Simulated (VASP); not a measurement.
A run of VASP 6.6.1 is set up as follows.

File INCAR:

```
SYSTEM = Pb
PREC = Accurate ; ENCUT = 500
EDIFF = 1E-6 ; ISMEAR = 0
SIGMA = 0.05 ; LREAL = .False.
LASPH = .True. ; NELM = 120
ALGO = Normal ; ISIF = 2
LWAVE = .False. ; LCHARG = .True.
GGA = PE ; LELF = .True.
LVHAR = .True. ; NBANDS = 13
GGA_COMPAT = .False.
```

Contents of KPOINTS:

```
regular mesh
0
Gamma
  8 8 8
  0 0 0
```

File POSCAR:

```
Pb
1.0
    0.0000000000      2.4750200000      2.4750200000
    2.4750200000      0.0000000000      2.4750200000
    2.4750200000      2.4750200000      0.0000000000
Pb
1
Direct
    0.0000000000      0.0000000000      0.0000000000
```

Potentials or basis: VASP PAW PBE potentials, release 64 (Pb_d).

The run is started by

```sh
$ cat potpaw_PBE.64/Pb_d/POTCAR > POTCAR
$ mpirun -np 1 vasp_std > vasp.out
```

Question: Estimate the pressure.

Answer: 2.6 GPa.

Question: Predict the band gap on the k mesh.

Answer: Zero (bands 7 and 8 overlap by 8.79 eV).

Caveat: spin-orbit coupling is left out, which moves the levels of the heavy elements.

The PBE single point behind this took 12 s of wall time on one MPI rank of Intel Xeon 8481C. The host was shared with other jobs.
